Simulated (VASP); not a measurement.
# Ge (Fd-3m) in VASP: a series of runs

Runs on Ge. Level: PBE. Tasks: single point.

Everything below comes from runs of VASP 6.6.1. Logs are shortened: lines on timing, memory, paths and dates and some standing lists are left out, and cuts for length are marked.

**1. The cell of the first run**

Symmetry: Fd-3m, No. 227, cubic system. The conventional cell has a = 5.658 Å, b = 5.658 Å, c = 5.658 Å, α = 90.00°, β = 90.00°, γ = 90.00°. Ge (site symmetry -43m) has 4 Ge at 2.45 Å within 3.2 Å.

**2. Single point, PBE**

INCAR

```
SYSTEM = Ge
ALGO = Normal
EDIFF = 1E-6
ENCUT = 500
GGA = PE
GGA_COMPAT = .False.
ISIF = 2
ISMEAR = 0
LASPH = .True.
LCHARG = .False.
LREAL = .False.
LWAVE = .False.
NBANDS = 21
NELM = 120
PREC = Accurate
SIGMA = 0.1
```

KPOINTS

```
k-points
0
Gamma
  4 4 4
  0 0 0
```

POSCAR

```
Ge
1.0
    0.0000000000      2.8289100000      2.8289100000
    2.8289100000      0.0000000000      2.8289100000
    2.8289100000      2.8289100000      0.0000000000
Ge
2
Direct
    0.0000000000      0.0000000000      0.0000000000
    0.2500000000      0.2500000000      0.2500000000
```

Potentials or basis: VASP PAW PBE potentials, release 64 (Ge_d).

The run is started by

```bash
$ cat potpaw_PBE.64/Ge_d/POTCAR > POTCAR
$ mpirun -np 1 vasp_std > vasp.out
```

OUTCAR:

```text
SYSTEM = Ge
   EDIFF = 1E-6
   ENCUT = 500
   GGA = PE
   ISIF = 2
   ISMEAR = 0
   LASPH = .True.
   LREAL = .False.
   NELM = 120
   PREC = Accurate

 ion  position               nearest neighbor table
   1  0.000  0.000  0.000-   2 2.45   2 2.45   2 2.45   2 2.45
   2  0.250  0.250  0.250-   1 2.45   1 2.45   1 2.45   1 2.45

  LATTYP: Found a face centered cubic cell.
 ALAT       =     5.6578200000

  Lattice vectors:

 A1 = (   0.0000000000,   2.8289100000,   2.8289100000)
 A2 = (   2.8289100000,   0.0000000000,   2.8289100000)
 A3 = (   2.8289100000,   2.8289100000,   0.0000000000)

Analysis of symmetry for initial positions (statically):
=====================================================================
 Subroutine PRICEL returns:
 Original cell was already a primitive cell.

 Routine SETGRP: Setting up the symmetry group for a
 face centered cubic supercell.

 Subroutine GETGRP returns: Found 48 space group operations
 (whereof 24 operations were pure point group operations)
 out of a pool of 48 trial point group operations.

The static configuration has the point symmetry T_d .
 The point group associated with its full space group is O_h .

Analysis of symmetry for dynamics (positions and initial velocities):
=====================================================================
 Subroutine PRICEL returns:
 Original cell was already a primitive cell.

 Routine SETGRP: Setting up the symmetry group for a
 face centered cubic supercell.

 Subroutine GETGRP returns: Found 48 space group operations
 (whereof 24 operations were pure point group operations)
 out of a pool of 48 trial point group operations.

The dynamic configuration has the point symmetry T_d .
 The point group associated with its full space group is O_h .

 Subroutine INISYM returns: Found 48 space group operations
 (whereof 24 operations are pure point group operations),
 and found     1 'primitive' translations

----------------------------------------------------------------------------------------

                                     Primitive cell

  volume of cell :      45.2780

  direct lattice vectors                    reciprocal lattice vectors
     0.000000000  2.828910000  2.828910000    -0.176746521  0.176746521  0.176746521
     2.828910000  0.000000000  2.828910000     0.176746521 -0.176746521  0.176746521
     2.828910000  2.828910000  0.000000000     0.176746521  0.176746521 -0.176746521

  length of vectors
     4.000682889  4.000682889  4.000682889     0.306133954  0.306133954  0.306133954

  position of ions in fractional coordinates (direct lattice)
     0.000000000  0.000000000  0.000000000
     0.250000000  0.250000000  0.250000000

  ion indices of the primitive-cell ions
   primitive index   ion index
                 1           1
                 2           2

----------------------------------------------------------------------------------------

 KPOINTS: k-points

Automatic generation of k-mesh.
 Grid dimensions read from file:
 generate k-points for:    4    4    4

 Generating k-lattice:

  Cartesian coordinates                     Fractional coordinates (reciprocal lattice)
    -0.044186630  0.044186630  0.044186630     0.250000000  0.000000000  0.000000000
     0.044186630 -0.044186630  0.044186630     0.000000000  0.250000000  0.000000000
     0.044186630  0.044186630 -0.044186630     0.000000000  0.000000000  0.250000000

  Length of vectors
     0.076533488  0.076533488  0.076533488

  Shift w.r.t. Gamma in fractional coordinates (k-lattice)
     0.000000000  0.000000000  0.000000000

 Subroutine IBZKPT returns following result:
 ===========================================

 Found      8 irreducible k-points:

 Following reciprocal coordinates:
            Coordinates               Weight
  0.000000  0.000000  0.000000      1.000000
  0.250000  0.000000  0.000000      8.000000
  0.500000  0.000000  0.000000      4.000000
  0.250000  0.250000  0.000000      6.000000
  0.500000  0.250000  0.000000     24.000000
 -0.250000  0.250000  0.000000     12.000000
  0.500000  0.500000  0.000000      3.000000
 -0.250000  0.500000  0.250000      6.000000
   k-points           NKPTS =      8   k-points in BZ     NKDIM =      8   number of bands    NBANDS=     21
   number of dos      NEDOS =    301   number of ions     NIONS =      2
   total plane-waves  NPLWV =  27000
   dimension x,y,z NGX =    30 NGY =   30 NGZ =   30
   dimension x,y,z NGXF=    60 NGYF=   60 NGZF=   60
   ions per type =               2
   NGX,Y,Z   is equivalent  to a cutoff of  12.47, 12.47, 12.47 a.u.
   NGXF,Y,Z  is equivalent  to a cutoff of  24.93, 24.93, 24.93 a.u.
 SYSTEM =  Ge
   PREC   = accura    normal or accurate (medium, high low for compatibility)
   ISTART =      0    job   : 0-new  1-cont  2-samecut
   ICHARG =      2    charge: 1-file 2-atom 10-const
   ISPIN  =      1    spin polarized calculation?
   LNONCOLLINEAR =      F non collinear calculations
   LSORBIT =      F    spin-orbit coupling
   LASPH  =      T    aspherical Exc in radial PAW
   ENCUT  =  500.0 eV  36.75 Ry    6.06 a.u.   7.29  7.29  7.29*2*pi/ulx,y,z
   NELM   =    120;   NELMIN=  2; NELMDL= -5     # of ELM steps
   EDIFF  = 0.1E-05   stopping-criterion for ELM
   LREAL  =      F    real-space projection
   EDIFFG = 0.1E-04   stopping-criterion for IOM
   NSW    =      0    number of steps for IOM
   IBRION =     -1    ionic relax: 0-MD 1-quasi-New 2-CG
   NFREE  =      0    steps in history (QN), initial steepest desc. (CG)
   ISIF   =      2    stress and relaxation
   ISYM   =      2    0-nonsym 1-usesym 2-fastsym
   POTIM  = 0.5000    time-step for ionic-motion
   TEBEG  =    0.0;   TEEND  =   0.0 temperature during run
   PSTRESS=    0.0 pullay stress
   NELECT =      28.0000    total number of electrons
   NUPDOWN=      -1.0000    fix difference up-down
   EMIN   =  10.00;   EMAX   =-10.00  energy-range for DOS
   EFERMI =   0.00;   METHOD = LEGACY
   ISMEAR =     0;   SIGMA  =   0.10  broadening in eV -4-tet -1-fermi 0-gaus
   EFERMI_NEDOS =   21; number of points for ismear=-14 and -15
   IALGO  =     38    algorithm
   IMIX   =      4    mixing-type and parameters
     AMIX     =   0.40;   BMIX     =  1.00
     AMIX_MAG =   1.60;   BMIX_MAG =  1.00
  volume/ion in A,a.u.               =      22.64       152.78
  Fermi-wavevector in a.u.,A,eV,Ry     =   1.394756  2.635708 26.468033  1.945346
  Thomas-Fermi vector in A             =   2.518275
   LORBIT       =      0    0 simple, 1 ext, 2 COOP (PROOUT), +10 PAW based schemes
   GGA     = PE    functional components
   LHFCALC =     F    Hartree Fock is set to
   AEXX    =    0.0000 exact exchange contribution
   IVDW    =     0    specifies the selected vdW correction
   LEPSILON=     F    determine dielectric tensor
   LRPA    =     F    only Hartree local field effects (RPA)
 non-spin polarized calculation
 Gauss-broadening in eV      SIGMA  =   0.10
  energy-cutoff  :      500.00
  volume of cell :       45.28
 maximum number of plane-waves:      1174
 NGX is ok and might be reduce to    30

 number of electron      28.0000022 magnetization

 Free energy of the ion-electron system (eV)
  ---------------------------------------------------
  ext. energy  EPLUGINS =         0.00000000
  ---------------------------------------------------
  free energy    TOTEN  =        -8.75046745 eV

  energy without entropy =       -8.74692310  energy(sigma->0) =       -8.74869528

 E-fermi :   5.0883     XC(G=0):  -9.8896

 val. band max:        5.0769378477   @ k =   0.0000   0.0000   0.0000
 cond. band min:       5.2183092528   @ k =   0.5000   0.0000   0.0000
 fundamental gap:      0.1413714051
 Fermi energy:         5.0883425553

 k-point     1 :       0.0000    0.0000    0.0000
  band No.  band energies     occupation
      1     -19.7607      2.00000
      2     -19.7607      2.00000
      3     -19.7607      2.00000
      4     -19.7253      2.00000
      5     -19.7253      2.00000
      6     -19.5142      2.00000
[... 13 lines left out ...]
     20      14.4945      0.00000
     21      14.4945      0.00000

 k-point     2 :       0.2500    0.0000    0.0000
  band No.  band energies     occupation
      1     -19.7790      2.00000
      2     -19.7790      2.00000
      3     -19.7521      2.00000
      4     -19.6967      2.00000
      5     -19.6967      2.00000
      6     -19.5400      2.00000
[... 13 lines left out ...]
     20      13.3503      0.00000
     21      13.3503      0.00000

 k-point     3 :       0.5000    0.0000    0.0000
  band No.  band energies     occupation
      1     -19.7852      2.00000
      2     -19.7852      2.00000
      3     -19.7433      2.00000
      4     -19.6834      2.00000
      5     -19.6834      2.00000
      6     -19.5488      2.00000
[... 13 lines left out ...]
     20      16.1276      0.00000
     21      16.2477      0.00000

 k-point     4 :       0.2500    0.2500    0.0000
  band No.  band energies     occupation
      1     -19.7790      2.00000
      2     -19.7790      2.00000
      3     -19.7674      2.00000
      4     -19.6911      2.00000
      5     -19.6558      2.00000
      6     -19.6014      2.00000
[... 13 lines left out ...]
     20      15.2010      0.00000
     21      15.5584      0.00000

 k-point     5 :       0.5000    0.2500    0.0000
  band No.  band energies     occupation
      1     -19.8064      2.00000
      2     -19.7913      2.00000
      3     -19.7235      2.00000
      4     -19.6563      2.00000
      5     -19.6366      2.00000
      6     -19.6179      2.00000
[... 13 lines left out ...]
     20      16.4032      0.00000
     21      16.8103      0.00000

 k-point     6 :      -0.2500    0.2500    0.0000
  band No.  band energies     occupation
      1     -19.8014      2.00000
      2     -19.7941      2.00000
      3     -19.7170      2.00000
      4     -19.6809      2.00000
      5     -19.6534      2.00000
      6     -19.5814      2.00000
[... 13 lines left out ...]
     20      14.5090      0.00000
     21      16.9734      0.00000

 k-point     7 :       0.5000    0.5000    0.0000
  band No.  band energies     occupation
      1     -19.7947      2.00000
      2     -19.7947      2.00000
      3     -19.7096      2.00000
      4     -19.7096      2.00000
      5     -19.6104      2.00000
      6     -19.6104      2.00000
[... 13 lines left out ...]
     20      16.6571      0.00000
     21      17.8755      0.00000

 k-point     8 :      -0.2500    0.5000    0.2500
  band No.  band energies     occupation
      1     -19.8085      2.00000
      2     -19.8085      2.00000
      3     -19.6670      2.00000
      4     -19.6670      2.00000
      5     -19.6182      2.00000
      6     -19.6182      2.00000
[... 13 lines left out ...]
     20      16.0768      0.00000
     21      18.0152      0.00000

------------------------ aborting loop because EDIFF is reached ----------------------------------------

  FORCE on cell =-STRESS in cart. coord.  units (eV):
  Direction    XX          YY          ZZ          XY          YZ          ZX
  --------------------------------------------------------------------------------------
  -------------------------------------------------------------------------------------
  Total        1.1602682      1.1602682      1.1602682      0.0000000      0.0000000     -0.0000000
  in kB       41.0564665     41.0564665     41.0564665      0.0000000      0.0000000     -0.0000000
  external PRESSURE =      41.0564665 kB  Pullay stress =       0.0000000 kB

 VOLUME and BASIS-vectors are now :
 -----------------------------------------------------------------------------
  energy-cutoff  :      500.00
  volume of cell :       45.28
      direct lattice vectors                 reciprocal lattice vectors
     0.000000000  2.828910000  2.828910000    -0.176746521  0.176746521  0.176746521
     2.828910000  0.000000000  2.828910000     0.176746521 -0.176746521  0.176746521
     2.828910000  2.828910000  0.000000000     0.176746521  0.176746521 -0.176746521

 POSITION                                       TOTAL-FORCE (eV/Angst)
 -----------------------------------------------------------------------------------
      0.00000      0.00000      0.00000        -0.000000     -0.000000     -0.000000
      1.41446      1.41446      1.41446         0.000000      0.000000      0.000000
 -----------------------------------------------------------------------------------
    total drift:                                0.000000     -0.000000      0.000000

  FREE ENERGIE OF THE ION-ELECTRON SYSTEM (eV)
  ---------------------------------------------------
  free  energy   TOTEN  =        -8.7504674501 eV

  energy  without entropy=       -8.7469231025  energy(sigma->0) =       -8.74869528
```

It took 8.6 s on 1 thread of Intel Xeon 8481C, shared host; peak memory 0.16 GiB.

What came out:

```
Free energy            : -8.7505 eV
Pressure               : 4.1 GPa
Band gap on the k mesh : 0.04 eV
```

Caveat: the k points lie up to 0.48 Å⁻¹ apart; the smearing spreads over this small gap. A k mesh can miss the band edges.

[end of part 1 of 2]

The gap in the log of VASP goes by the Fermi energy; the results here count the filled bands.